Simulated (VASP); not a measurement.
# Mn (Fd-3m) in VASP: further runs

Mn is run at these levels: PBE; tasks: single point.

Everything below comes from runs of VASP 6.6.1. Logs are shortened: lines on timing, memory, paths and dates and some standing lists are left out, and cuts for length are marked.

## (1) The cell of the first run

It takes space group Fd-3m (No. 227, cubic). The conventional cell has a = 4.985 Å, b = 4.985 Å, c = 4.985 Å, α = 90.00°, β = 90.00°, γ = 90.00°. Within 2.9 Å of Mn (site symmetry -43m) lie 4 Mn at 2.16 Å.

This isn't the form of Mn at room conditions, which is a 58-atom cubic cell.

## (2) Single point, PBE

INCAR

```
  PREC = Accurate
  ENCUT = 520
  EDIFF = 1E-6
  ISMEAR = -1
  SIGMA = 0.06122561905347299
  LREAL = F
  LASPH = T
  NELM = 60
  ALGO = Normal
  ISIF = 2
  LWAVE = F
  LCHARG = F
  GGA = PE
  NBANDS = 20
```

KPOINTS

```
Automatic mesh
0
Gamma
  19 19 19
```

POSCAR

```
Mn
1.0
    0.0000000000      2.4924092582      2.4924092582
    2.4924092582      0.0000000000      2.4924092582
    2.4924092582      2.4924092582      0.0000000000
Mn
2
Direct
    0.0000000000      0.0000000000      0.0000000000
    0.2500000000      0.2500000000      0.2500000000
```

Potentials or basis: VASP PAW PBE potentials, release 64 (Mn_pv).

Command:

```bash
> cat potpaw_PBE.64/Mn_pv/POTCAR > POTCAR
> mpirun -np 1 vasp_std > vasp.out
```

OUTCAR:

```text
PREC = Accurate
   ENCUT = 520
   EDIFF = 1E-6
   ISMEAR = -1
   LREAL = F
   LASPH = T
   NELM = 60
   ISIF = 2
   GGA = PE

 ion  position               nearest neighbor table
   1  0.000  0.000  0.000-   2 2.16   2 2.16   2 2.16   2 2.16
   2  0.250  0.250  0.250-   1 2.16   1 2.16   1 2.16   1 2.16

  LATTYP: Found a face centered cubic cell.
 ALAT       =     4.9848185164

  Lattice vectors:

 A1 = (   0.0000000000,   2.4924092582,   2.4924092582)
 A2 = (   2.4924092582,   0.0000000000,   2.4924092582)
 A3 = (   2.4924092582,   2.4924092582,   0.0000000000)

Analysis of symmetry for initial positions (statically):
=====================================================================
 Subroutine PRICEL returns:
 Original cell was already a primitive cell.

 Routine SETGRP: Setting up the symmetry group for a
 face centered cubic supercell.

 Subroutine GETGRP returns: Found 48 space group operations
 (whereof 24 operations were pure point group operations)
 out of a pool of 48 trial point group operations.

The static configuration has the point symmetry T_d .
 The point group associated with its full space group is O_h .

Analysis of symmetry for dynamics (positions and initial velocities):
=====================================================================
 Subroutine PRICEL returns:
 Original cell was already a primitive cell.

 Routine SETGRP: Setting up the symmetry group for a
 face centered cubic supercell.

 Subroutine GETGRP returns: Found 48 space group operations
 (whereof 24 operations were pure point group operations)
 out of a pool of 48 trial point group operations.

The dynamic configuration has the point symmetry T_d .
 The point group associated with its full space group is O_h .

 Subroutine INISYM returns: Found 48 space group operations
 (whereof 24 operations are pure point group operations),
 and found     1 'primitive' translations

----------------------------------------------------------------------------------------

                                     Primitive cell

  volume of cell :      30.9662

  direct lattice vectors                    reciprocal lattice vectors
     0.000000000  2.492409258  2.492409258    -0.200609109  0.200609109  0.200609109
     2.492409258  0.000000000  2.492409258     0.200609109 -0.200609109  0.200609109
     2.492409258  2.492409258  0.000000000     0.200609109  0.200609109 -0.200609109

  length of vectors
     3.524798976  3.524798976  3.524798976     0.347465169  0.347465169  0.347465169

  position of ions in fractional coordinates (direct lattice)
     0.000000000  0.000000000  0.000000000
     0.250000000  0.250000000  0.250000000

  ion indices of the primitive-cell ions
   primitive index   ion index
                 1           1
                 2           2

----------------------------------------------------------------------------------------

 KPOINTS: Automatic mesh

Automatic generation of k-mesh.
 Grid dimensions read from file:
 generate k-points for:   19   19   19

 Generating k-lattice:

  Cartesian coordinates                     Fractional coordinates (reciprocal lattice)
    -0.010558374  0.010558374  0.010558374     0.052631579  0.000000000  0.000000000
     0.010558374 -0.010558374  0.010558374     0.000000000  0.052631579  0.000000000
     0.010558374  0.010558374 -0.010558374     0.000000000  0.000000000  0.052631579

  Length of vectors
     0.018287640  0.018287640  0.018287640

  Shift w.r.t. Gamma in fractional coordinates (k-lattice)
     0.000000000  0.000000000  0.000000000

 Subroutine IBZKPT returns following result:
 ===========================================

 Found    220 irreducible k-points:

 Following reciprocal coordinates:
            Coordinates               Weight
  0.000000  0.000000  0.000000      1.000000
  0.052632  0.000000  0.000000      8.000000
  0.105263  0.000000  0.000000      8.000000
  0.157895  0.000000  0.000000      8.000000
  0.210526  0.000000  0.000000      8.000000
  0.263158  0.000000  0.000000      8.000000
[... 16 lines left out ...]
 -0.315789  0.052632  0.000000     24.000000
 -0.263158  0.052632  0.000000     24.000000
 [... further k-points ...]
   k-points           NKPTS =    220   k-points in BZ     NKDIM =    220   number of bands    NBANDS=     20
   number of dos      NEDOS =    301   number of ions     NIONS =      2
   total plane-waves  NPLWV =  21952
   dimension x,y,z NGX =    28 NGY =   28 NGZ =   28
   dimension x,y,z NGXF=    56 NGYF=   56 NGZF=   56
   ions per type =               2
   NGX,Y,Z   is equivalent  to a cutoff of  13.21, 13.21, 13.21 a.u.
   NGXF,Y,Z  is equivalent  to a cutoff of  26.41, 26.41, 26.41 a.u.
 SYSTEM =  unknown system
   PREC   = accura    normal or accurate (medium, high low for compatibility)
   ISTART =      0    job   : 0-new  1-cont  2-samecut
   ICHARG =      2    charge: 1-file 2-atom 10-const
   ISPIN  =      1    spin polarized calculation?
   LNONCOLLINEAR =      F non collinear calculations
   LSORBIT =      F    spin-orbit coupling
   LASPH  =      T    aspherical Exc in radial PAW
   ENCUT  =  520.0 eV  38.22 Ry    6.18 a.u.   6.55  6.55  6.55*2*pi/ulx,y,z
   NELM   =     60;   NELMIN=  2; NELMDL= -5     # of ELM steps
   EDIFF  = 0.1E-05   stopping-criterion for ELM
   LREAL  =      F    real-space projection
   EDIFFG = 0.1E-04   stopping-criterion for IOM
   NSW    =      0    number of steps for IOM
   IBRION =     -1    ionic relax: 0-MD 1-quasi-New 2-CG
   NFREE  =      0    steps in history (QN), initial steepest desc. (CG)
   ISIF   =      2    stress and relaxation
   ISYM   =      2    0-nonsym 1-usesym 2-fastsym
   POTIM  = 0.5000    time-step for ionic-motion
   TEBEG  =    0.0;   TEEND  =   0.0 temperature during run
   PSTRESS=    0.0 pullay stress
   NELECT =      26.0000    total number of electrons
   NUPDOWN=      -1.0000    fix difference up-down
   EMIN   =  10.00;   EMAX   =-10.00  energy-range for DOS
   EFERMI =   0.00;   METHOD = LEGACY
   ISMEAR =    -1;   SIGMA  =   0.06  broadening in eV -4-tet -1-fermi 0-gaus
   EFERMI_NEDOS =   21; number of points for ismear=-14 and -15
   IALGO  =     38    algorithm
   IMIX   =      4    mixing-type and parameters
     AMIX     =   0.40;   BMIX     =  1.00
     AMIX_MAG =   1.60;   BMIX_MAG =  1.00
  volume/ion in A,a.u.               =      15.48       104.49
  Fermi-wavevector in a.u.,A,eV,Ry     =   1.544436  2.918561 32.453741  2.385283
  Thomas-Fermi vector in A             =   2.649957
   LORBIT       =      0    0 simple, 1 ext, 2 COOP (PROOUT), +10 PAW based schemes
   GGA     = PE    functional components
   LHFCALC =     F    Hartree Fock is set to
   AEXX    =    0.0000 exact exchange contribution
   IVDW    =     0    specifies the selected vdW correction
   LEPSILON=     F    determine dielectric tensor
   LRPA    =     F    only Hartree local field effects (RPA)
 non-spin polarized calculation
  energy-cutoff  :      520.00
  volume of cell :       30.97
 maximum number of plane-waves:       869
   NGX = 13   NGY = 13   NGZ = 13

 number of electron      25.9999982 magnetization

 Free energy of the ion-electron system (eV)
  ---------------------------------------------------
  ext. energy  EPLUGINS =         0.00000000
  ---------------------------------------------------
  free energy    TOTEN  =       -15.18672747 eV

  energy without entropy =      -15.16593635  energy(sigma->0) =      -15.17633191

 E-fermi :   5.8383     XC(G=0): -11.5891

 val. band max:        5.8366902811   @ k =  -0.1579   0.0526   0.0000
 cond. band min:       5.8458734527   @ k =  -0.2632   0.2632   0.0000
 fundamental gap:      0.0091831715
 Fermi energy:         5.8382552927

 k-point     1 :       0.0000    0.0000    0.0000
  band No.  band energies     occupation
      1     -42.0308      2.00000
      2     -42.0308      2.00000
      3     -42.0308      2.00000
      4     -41.3533      2.00000
      5     -41.3533      2.00000
      6     -41.3533      2.00000
[... 12 lines left out ...]
     19      20.1493      0.00000
     20      20.1493      0.00000

 k-point     2 :       0.0526    0.0000    0.0000
  band No.  band energies     occupation
      1     -42.0332      2.00000
      2     -42.0332      2.00000
      3     -42.0307      2.00000
      4     -41.3539      2.00000
      5     -41.3509      2.00000
      6     -41.3509      2.00000
[... 12 lines left out ...]
     19      19.6829      0.00000
     20      19.6829      0.00000

 k-point     3 :       0.1053    0.0000    0.0000
  band No.  band energies     occupation
      1     -42.0399      2.00000
      2     -42.0399      2.00000
      3     -42.0303      2.00000
      4     -41.3556      2.00000
      5     -41.3441      2.00000
      6     -41.3441      2.00000
[... 12 lines left out ...]
     19      19.1334      0.00000
     20      19.1334      0.00000

 k-point     4 :       0.1579    0.0000    0.0000
  band No.  band energies     occupation
      1     -42.0501      2.00000
      2     -42.0501      2.00000
      3     -42.0299      2.00000
      4     -41.3582      2.00000
      5     -41.3339      2.00000
      6     -41.3339      2.00000
[... 12 lines left out ...]
     19      18.6268      0.00000
     20      18.6268      0.00000

 k-point     5 :       0.2105    0.0000    0.0000
  band No.  band energies     occupation
      1     -42.0624      2.00000
      2     -42.0624      2.00000
      3     -42.0295      2.00000
      4     -41.3613      2.00000
      5     -41.3215      2.00000
      6     -41.3215      2.00000
[... 12 lines left out ...]
     19      18.1682      0.00000
     20      18.1682      0.00000
[... 353 lines left out ...]
      6     -41.2656      2.00000
[... 12 lines left out ...]
     19      16.2570      0.00000
     20      16.9116      0.00000

 k-point    22 :      -0.3684    0.0526    0.0000
  band No.  band energies     occupation
      1     -42.1152      2.00000
      2     -42.0991      2.00000
      3     -42.0151      2.00000
      4     -41.3827      2.00000
      5     -41.2847      2.00000
      6     -41.2708      2.00000
[... 12 lines left out ...]
     19      16.2607      0.00000
     20      17.2974      0.00000

 k-point    23 :      -0.3158    0.0526    0.0000
  band No.  band energies     occupation
      1     -42.1062      2.00000
      2     -42.0886      2.00000
      3     -42.0165      2.00000
      4     -41.3794      2.00000
      5     -41.2951      2.00000
      6     -41.2794      2.00000
[... 12 lines left out ...]
     19      16.3792      0.00000
     20      17.7671      0.00000

 k-point    24 :      -0.2632    0.0526    0.0000
  band No.  band energies     occupation
      1     -42.0944      2.00000
      2     -42.0763      2.00000
      3     -42.0183      2.00000
      4     -41.3753      2.00000
      5     -41.3075      2.00000
      6     -41.2909      2.00000
[... 12 lines left out ...]
     19      16.6009      0.00000
     20      18.2889      0.00000

 [... further k-points ...]

------------------------ aborting loop because EDIFF is reached ----------------------------------------

  FORCE on cell =-STRESS in cart. coord.  units (eV):
  Direction    XX          YY          ZZ          XY          YZ          ZX
  --------------------------------------------------------------------------------------
  -------------------------------------------------------------------------------------
  Total       -0.4499679     -0.4499679     -0.4499679      0.0000000     -0.0000000      0.0000000
  in kB      -23.2811317    -23.2811317    -23.2811317      0.0000000     -0.0000000      0.0000000
  external PRESSURE =     -23.2811317 kB  Pullay stress =       0.0000000 kB

 VOLUME and BASIS-vectors are now :
 -----------------------------------------------------------------------------
  energy-cutoff  :      520.00
  volume of cell :       30.97
      direct lattice vectors                 reciprocal lattice vectors
     0.000000000  2.492409258  2.492409258    -0.200609109  0.200609109  0.200609109
     2.492409258  0.000000000  2.492409258     0.200609109 -0.200609109  0.200609109
     2.492409258  2.492409258  0.000000000     0.200609109  0.200609109 -0.200609109

 POSITION                                       TOTAL-FORCE (eV/Angst)
 -----------------------------------------------------------------------------------
      0.00000      0.00000      0.00000         0.000000      0.000000     -0.000000
      1.24620      1.24620      1.24620        -0.000000     -0.000000      0.000000
 -----------------------------------------------------------------------------------
    total drift:                                0.000000      0.000000      0.000000

  FREE ENERGIE OF THE ION-ELECTRON SYSTEM (eV)
  ---------------------------------------------------
  free  energy   TOTEN  =       -15.1867274702 eV

  energy  without entropy=      -15.1659363529  energy(sigma->0) =      -15.17633191
```

It took 45 s on 1 thread of Intel Xeon 6975P-C (Granite Rapids), shared host; peak memory 0.23 GiB.

What came out:

```
Free energy            : -15.1867 eV
Pressure               : -2.3 GPa
Band gap on the k mesh : zero (bands 13 and 14 overlap by 0.62 eV)
```

Levels at points of the mesh, in eV from the Fermi level:
```tsv
k point	band 9	band 10	band 11	band 12	band 13	band 14	band 15	band 16	band 17	band 18
(0.00, 0.00, 0.00)	-2.03	-1.66	-1.66	-1.66	0.42	0.42	0.42	2.20	2.20	14.31
```

Caveat: the run has no spin polarisation. Spin polarisation is off, so any magnetic state and its effect on volume and gap are missing.

## (3) Single point, PBE

This run uses another cell than the first one, of 15.18 Å³/atom.

INCAR

```
PREC = Accurate
ENCUT = 520
EDIFF = 1E-6
ISMEAR = -1
SIGMA = 0.06122561905347299
LREAL = False
LASPH = True
NELM = 100
ALGO = Normal
ISIF = 2
LWAVE = False
LCHARG = True
GGA = PE
LELF = True
LVHAR = True
NBANDS = 20
```

KPOINTS

```
Automatic mesh
0
Gamma
  38 38 38
```

POSCAR

```
Mn
1.0
    0.0000000000      2.4760113542      2.4760113542
    2.4760113542      0.0000000000      2.4760113542
    2.4760113542      2.4760113542      0.0000000000
Mn
2
Direct
    0.0000000000      0.0000000000      0.0000000000
    0.2500000000      0.2500000000      0.2500000000
```

Potentials or basis: VASP PAW PBE potentials, release 64 (Mn_pv).

Command:

```bash
> cat potpaw_PBE.64/Mn_pv/POTCAR > POTCAR
> mpirun -np 1 vasp_std > vasp.out
```

It took 9.4 min on 1 thread of AMD EPYC 9R14 (Zen 4), shared host; peak memory 0.72 GiB.

Results (log left out):

```
Free energy            : -15.1902 eV
Pressure               : 0.5 GPa
Band gap on the k mesh : zero (bands 13 and 14 overlap by 0.70 eV)
```

Levels at points of the mesh, in eV from the Fermi level:
| k point | band 9 | band 10 | band 11 | band 12 | band 13 | band 14 | band 15 | band 16 | band 17 | band 18 |
| --- | --- | --- | --- | --- | --- | --- | --- | --- | --- | --- |
| (0.00, 0.00, 0.00) | -2.09 | -1.69 | -1.69 | -1.69 | 0.43 | 0.43 | 0.43 | 2.26 | 2.26 | 14.50 |
| (0.50, 0.00, 0.00) | -1.96 | -1.96 | -1.72 | -1.72 | -0.46 | 1.07 | 1.07 | 1.96 | 1.96 | 3.39 |
| (0.50, 0.50, 0.00) | -1.64 | -1.64 | -0.61 | -0.61 | 0.07 | 0.07 | 2.18 | 2.18 | 3.54 | 3.54 |

Caveat: the run has no spin polarisation.
